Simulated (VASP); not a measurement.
# Al3N in VASP: single point with PBE

Aim: the single point of Al3N with PBE.

All numbers are computed with VASP 6.6.1; they aren't measurements. Logs are shortened: lines on timing, memory, paths and dates and some standing lists are left out, and cuts for length are marked.

### Step 1. The cell of the first run

The cell holds a slab with vacuum, 4 atoms: a = 2.857 Å, b = 2.857 Å, c = 20.101 Å, α = 90.00°, β = 90.00°, γ = 120.00°.

### Step 2. Single point, PBE

Contents of INCAR:

```
SYSTEM = Al3N
PREC     = Accurate       ! precision mode
ENCUT    = 520            ! plane-wave cutoff, eV
EDIFF    = 1E-6           ! SCF threshold, eV
ISMEAR   = -1             ! smearing method
SIGMA    = 0.1            ! smearing width, eV
LREAL    = .False.        ! projectors in reciprocal space
LASPH    = .True.         ! aspherical terms in the spheres
NELM     = 120            ! most SCF steps
ALGO     = Normal         ! electronic algorithm
ISIF     = 2              ! what is computed and relaxed
LWAVE    = .False.        ! write WAVECAR
LCHARG   = .True.         ! write CHGCAR
LDIPOL   = .True.       
IDIPOL   = 3            
DIPOL    = 0.5 0.5 0.362
GGA      = PE             ! functional
LELF     = .True.         ! ELF
LVHAR    = .True.       
LVACPOTAV= .True.       
NBANDS   = 15             ! bands
GGA_COMPAT= .False.      
NELMDL   = -8
```

Contents of KPOINTS:

```
Automatic mesh
0
Gamma
  9 9 1
  0 0 0
```

Contents of POSCAR:

```
Al3N
1.0
    2.8567582919      0.0000000000      0.0000000000
   -1.4283791460      2.4740252533      0.0000000000
    0.0000000000      0.0000000000     20.1013781961
Al N
3 1
Direct
    0.6666666667      0.3333333334      0.1989913309
    0.3333333333      0.6666666666      0.3134471576
    0.0000000000      0.0000000000      0.4278999237
    0.3333333333      0.1666666666      0.5058501140
```

Potentials or basis: VASP PAW PBE potentials, release 64 (Al, N).

On the command line:

```sh
$ cat potpaw_PBE.64/Al/POTCAR potpaw_PBE.64/N/POTCAR > POTCAR
$ mpirun -np 1 vasp_std > vasp.out
```

OUTCAR:

```text
SYSTEM = Al3N
   PREC = Accurate
   ENCUT = 520
   EDIFF = 1E-6
   ISMEAR = -1
   LREAL = .False.
   LASPH = .True.
   NELM = 120
   ISIF = 2
   GGA = PE
   NELMDL = -8

 ion  position               nearest neighbor table
   1  0.667  0.333  0.199-   2 2.83   2 2.83   2 2.83
   2  0.333  0.667  0.313-   3 2.83   3 2.83   3 2.83   1 2.83   1 2.83   1 2.83
   3  0.000  0.000  0.428-   4 1.77   2 2.83   2 2.83   2 2.83
   4  0.333  0.167  0.506-   3 1.77

  LATTYP: Found a hexagonal cell.
 ALAT       =     2.8567582919
 C/A-ratio  =     7.0364294568

  Lattice vectors:

 A1 = (   2.8567582919,   0.0000000000,   0.0000000000)
 A2 = (  -1.4283791460,   2.4740252533,   0.0000000000)
 A3 = (   0.0000000000,   0.0000000000,  20.1013781961)

Analysis of symmetry for initial positions (statically):
=====================================================================
 Subroutine PRICEL returns:
 Original cell was already a primitive cell.

 Routine SETGRP: Setting up the symmetry group for a
 hexagonal supercell.

 Subroutine GETGRP returns: Found  2 space group operations
 (whereof  2 operations were pure point group operations)
 out of a pool of 24 trial point group operations.

The static configuration has the point symmetry C_1h.

Analysis of symmetry for dynamics (positions and initial velocities):
=====================================================================
 Subroutine PRICEL returns:
 Original cell was already a primitive cell.

 Routine SETGRP: Setting up the symmetry group for a
 hexagonal supercell.

 Subroutine GETGRP returns: Found  2 space group operations
 (whereof  2 operations were pure point group operations)
 out of a pool of 24 trial point group operations.

The dynamic configuration has the point symmetry C_1h.

 Subroutine INISYM returns: Found  2 space group operations
 (whereof  2 operations are pure point group operations),
 and found     1 'primitive' translations

----------------------------------------------------------------------------------------

                                     Primitive cell

  volume of cell :     142.0704

  direct lattice vectors                    reciprocal lattice vectors
     2.856758292  0.000000000  0.000000000     0.350047116  0.202099796  0.000000000
    -1.428379146  2.474025253  0.000000000     0.000000000  0.404199593  0.000000000
     0.000000000  0.000000000 20.101378196     0.000000000  0.000000000  0.049747833

  length of vectors
     2.856758292  2.856758292 20.101378196     0.404199593  0.404199593  0.049747833

  position of ions in fractional coordinates (direct lattice)
     0.666666667  0.333333333  0.198991331
     0.333333333  0.666666667  0.313447158
     0.000000000  0.000000000  0.427899924
     0.333333333  0.166666667  0.505850114

  ion indices of the primitive-cell ions
   primitive index   ion index
                 1           1
                 2           2
                 3           3
                 4           4

----------------------------------------------------------------------------------------

 KPOINTS: Automatic mesh

Automatic generation of k-mesh.
 Grid dimensions read from file:
 generate k-points for:    9    9    1

 Generating k-lattice:

  Cartesian coordinates                     Fractional coordinates (reciprocal lattice)
     0.038894124  0.022455533  0.000000000     0.111111111  0.000000000  0.000000000
     0.000000000  0.044911066  0.000000000     0.000000000  0.111111111  0.000000000
     0.000000000  0.000000000  0.049747833     0.000000000  0.000000000  1.000000000

  Length of vectors
     0.044911066  0.044911066  0.049747833

  Shift w.r.t. Gamma in fractional coordinates (k-lattice)
     0.000000000  0.000000000  0.000000000

 Subroutine IBZKPT returns following result:
 ===========================================

 Found     25 irreducible k-points:

 Following reciprocal coordinates:
            Coordinates               Weight
  0.000000  0.000000  0.000000      1.000000
  0.111111  0.000000  0.000000      2.000000
  0.000000  0.111111  0.000000      4.000000
  0.222222  0.000000  0.000000      2.000000
  0.000000  0.222222  0.000000      4.000000
  0.333333 -0.000000  0.000000      2.000000
[... 16 lines left out ...]
 -0.222222 -0.444444  0.000000      4.000000
  0.444444  0.333333  0.000000      4.000000
   k-points           NKPTS =     25   k-points in BZ     NKDIM =     25   number of bands    NBANDS=     15
   number of dos      NEDOS =    301   number of ions     NIONS =      4
   total plane-waves  NPLWV =  86400
   dimension x,y,z NGX =    24 NGY =   24 NGZ =  150
   dimension x,y,z NGXF=    48 NGYF=   48 NGZF=  300
   ions per type =               3   1
   NGX,Y,Z   is equivalent  to a cutoff of  13.97, 13.97, 12.41 a.u.
   NGXF,Y,Z  is equivalent  to a cutoff of  27.93, 27.93, 24.81 a.u.
 SYSTEM =  Al3N
   PREC   = accura    normal or accurate (medium, high low for compatibility)
   ISTART =      0    job   : 0-new  1-cont  2-samecut
   ICHARG =      2    charge: 1-file 2-atom 10-const
   ISPIN  =      1    spin polarized calculation?
   LNONCOLLINEAR =      F non collinear calculations
   LSORBIT =      F    spin-orbit coupling
   LASPH  =      T    aspherical Exc in radial PAW
   ENCUT  =  520.0 eV  38.22 Ry    6.18 a.u.   5.31  5.31 37.38*2*pi/ulx,y,z
   NELM   =    120;   NELMIN=  2; NELMDL= -8     # of ELM steps
   EDIFF  = 0.1E-05   stopping-criterion for ELM
   LREAL  =      F    real-space projection
   EDIFFG = 0.1E-04   stopping-criterion for IOM
   NSW    =      0    number of steps for IOM
   IBRION =     -1    ionic relax: 0-MD 1-quasi-New 2-CG
   NFREE  =      0    steps in history (QN), initial steepest desc. (CG)
   ISIF   =      2    stress and relaxation
   ISYM   =      2    0-nonsym 1-usesym 2-fastsym
   POTIM  = 0.5000    time-step for ionic-motion
   TEBEG  =    0.0;   TEEND  =   0.0 temperature during run
   PSTRESS=    0.0 pullay stress
   NELECT =      14.0000    total number of electrons
   NUPDOWN=      -1.0000    fix difference up-down
   EMIN   =  10.00;   EMAX   =-10.00  energy-range for DOS
   EFERMI =   0.00;   METHOD = LEGACY
   ISMEAR =    -1;   SIGMA  =   0.10  broadening in eV -4-tet -1-fermi 0-gaus
   EFERMI_NEDOS =   21; number of points for ismear=-14 and -15
   IALGO  =     38    algorithm
   IMIX   =      4    mixing-type and parameters
     AMIX     =   0.40;   BMIX     =  1.00
     AMIX_MAG =   1.60;   BMIX_MAG =  1.00
  volume/ion in A,a.u.               =      35.52       239.68
  Fermi-wavevector in a.u.,A,eV,Ry     =   0.756165  1.428944  7.779606  0.571785
  Thomas-Fermi vector in A             =   1.854223
   LORBIT       =      0    0 simple, 1 ext, 2 COOP (PROOUT), +10 PAW based schemes
   GGA     = PE    functional components
   LHFCALC =     F    Hartree Fock is set to
   AEXX    =    0.0000 exact exchange contribution
   IVDW    =     0    specifies the selected vdW correction
   LEPSILON=     F    determine dielectric tensor
   LRPA    =     F    only Hartree local field effects (RPA)
 non-spin polarized calculation
  energy-cutoff  :      520.00
  volume of cell :      142.07
 maximum number of plane-waves:      3849
 NGX is ok and might be reduce to    24

 number of electron      14.0000000 magnetization

 dipolmoment           0.000000      0.000000      0.168336 electrons x Angstroem

 Free energy of the ion-electron system (eV)
  ---------------------------------------------------
  ext. energy  EPLUGINS =         0.00000000
  ---------------------------------------------------
  free energy    TOTEN  =       -15.85194533 eV

  energy without entropy =      -15.75711909  energy(sigma->0) =      -15.80453221

 E-fermi :  -0.9049     XC(G=0):  -5.0009

 val. band max:       -0.9175061226   @ k =   0.0000   0.0000   0.0000
 cond. band min:      -0.8966595854   @ k =  -0.2222  -0.4444   0.0000
 fundamental gap:      0.0208465372
 Fermi energy:        -0.9049373747

 k-point     1 :       0.0000    0.0000    0.0000
  band No.  band energies     occupation
      1     -15.1180      2.00000
      2     -11.3847      2.00000
      3      -9.2933      2.00000
      4      -6.3055      2.00000
      5      -3.4998      2.00000
      6      -0.9175      1.06276
      7       0.2300      0.00002
      8       0.3296      0.00001
      9       2.1192      0.00000
     10       3.7166      0.00000
     11       5.5422      0.00000
     12       7.3204      0.00000
     13       7.5043      0.00000
     14       9.2953      0.00000
     15      10.2152      0.00000

 k-point     2 :       0.1111    0.0000    0.0000
  band No.  band energies     occupation
      1     -14.9555      2.00000
      2     -11.0924      2.00000
      3      -9.0126      2.00000
      4      -6.0411      2.00000
      5      -3.2944      2.00000
      6      -0.9998      1.44164
      7      -0.1418      0.00097
      8       0.2044      0.00003
      9       2.4126      0.00000
     10       4.0087      0.00000
     11       5.8017      0.00000
     12       6.6588      0.00000
     13       7.5690      0.00000
     14       7.7933      0.00000
     15       8.3056      0.00000

 k-point     3 :       0.0000    0.1111    0.0000
  band No.  band energies     occupation
      1     -14.9578      2.00000
      2     -11.0925      2.00000
      3      -9.0130      2.00000
      4      -6.0417      2.00000
      5      -3.2921      2.00000
      6      -0.9587      1.26249
      7      -0.1384      0.00094
      8       0.1805      0.00004
      9       2.4189      0.00000
     10       4.0100      0.00000
     11       5.8282      0.00000
     12       6.6565      0.00000
     13       7.5411      0.00000
     14       7.7778      0.00000
     15       8.2573      0.00000

 k-point     4 :       0.2222    0.0000    0.0000
  band No.  band energies     occupation
      1     -14.5080      2.00000
      2     -10.2195      2.00000
      3      -8.1784      2.00000
      4      -5.2764      2.00000
      5      -2.7308      2.00000
      6      -2.0922      1.99999
      7      -0.0960      0.00061
      8       0.1466      0.00005
      9       2.4937      0.00000
     10       3.3374      0.00000
     11       4.4466      0.00000
     12       4.9004      0.00000
     13       6.7353      0.00000
     14       6.7859      0.00000
     15       7.0603      0.00000
[... 307 lines left out ...]
 k-point    22 :       0.3333    0.2222    0.0000
  band No.  band energies     occupation
      1     -13.2865      2.00000
      2      -5.9804      2.00000
      3      -4.6504      2.00000
      4      -3.7598      2.00000
      5      -3.3640      2.00000
      6      -2.3595      2.00000
      7      -2.1565      1.99999
      8      -1.0419      1.59469
      9      -0.6955      0.21924
     10       0.0397      0.00016
     11       1.3377      0.00000
     12       2.2921      0.00000
     13       3.5439      0.00000
     14       4.4359      0.00000
     15       5.8306      0.00000

 k-point    23 :      -0.2222   -0.4444    0.0000
  band No.  band energies     occupation
      1     -13.3076      2.00000
      2      -5.9835      2.00000
      3      -4.6591      2.00000
      4      -3.7538      2.00000
      5      -2.9660      2.00000
      6      -2.5215      2.00000
      7      -2.2765      2.00000
      8      -1.0457      1.60680
      9      -0.8967      0.95863
     10       0.2632      0.00002
     11       1.4235      0.00000
     12       2.1903      0.00000
     13       3.5195      0.00000
     14       4.4455      0.00000
     15       5.6183      0.00000

 k-point    24 :       0.4444    0.3333    0.0000
  band No.  band energies     occupation
      1     -13.2992      2.00000
      2      -5.9843      2.00000
      3      -4.6807      2.00000
      4      -3.7419      2.00000
      5      -3.0369      2.00000
      6      -2.5215      2.00000
      7      -2.2768      2.00000
      8      -1.0317      1.56071
      9      -0.7954      0.50123
     10       0.2033      0.00003
     11       1.3400      0.00000
     12       2.2776      0.00000
     13       3.4953      0.00000
     14       4.4592      0.00000
     15       5.6428      0.00000

 [... further k-points ...]

------------------------ aborting loop because EDIFF is reached ----------------------------------------

  FORCE on cell =-STRESS in cart. coord.  units (eV):
  Direction    XX          YY          ZZ          XY          YZ          ZX
  --------------------------------------------------------------------------------------
  -------------------------------------------------------------------------------------
  Total       -0.7232643     -0.9101191      0.5437352      0.1618210      1.4092685      2.4409244
  in kB       -8.1565054    -10.2637326      6.1318926      1.8249123     15.8928166     27.5271627
  external PRESSURE =      -4.0961151 kB  Pullay stress =       0.0000000 kB

 VOLUME and BASIS-vectors are now :
 -----------------------------------------------------------------------------
  energy-cutoff  :      520.00
  volume of cell :      142.07
      direct lattice vectors                 reciprocal lattice vectors
     2.856758292  0.000000000  0.000000000     0.350047116  0.202099796  0.000000000
    -1.428379146  2.474025253  0.000000000     0.000000000  0.404199593  0.000000000
     0.000000000  0.000000000 20.101378196     0.000000000  0.000000000  0.049747833

 POSITION                                       TOTAL-FORCE (eV/Angst)
 -----------------------------------------------------------------------------------
      1.42838      0.82468      4.00000         0.008354      0.004823     -0.189117
     -0.00000      1.64935      6.30072        -0.025155     -0.014523      0.159892
      0.00000      0.00000      8.60138        -1.529008     -0.882773      0.005403
      0.71419      0.41234     10.16828         1.545809      0.892473      0.023822
 -----------------------------------------------------------------------------------
    total drift:                                0.000001      0.000001      0.000052

  FREE ENERGIE OF THE ION-ELECTRON SYSTEM (eV)
  ---------------------------------------------------
  free  energy   TOTEN  =       -15.8519453305 eV

  energy  without entropy=      -15.7571190853  energy(sigma->0) =      -15.80453221

 vacuum level on the upper side and lower side of the slab         7.464         3.155
```

It took 58 s on 1 thread of Intel Xeon 8481C, shared host; peak memory 0.29 GiB.

Results:

| Item | Value |
| --- | --- |
| Free energy | -15.8519 eV |
| Largest force | 1.785 eV/Å |
| Band gap on the k mesh | zero (bands 7 and 8 overlap by 1.73 eV) |

Forces in eV/Å, atoms in the order of the input:
```
Al   0.008  0.005 -0.189
Al  -0.025 -0.015  0.160
Al  -1.529 -0.883  0.005
N    1.546  0.892  0.024
```

The gap in the log of VASP goes by the Fermi energy; the results here count the filled bands.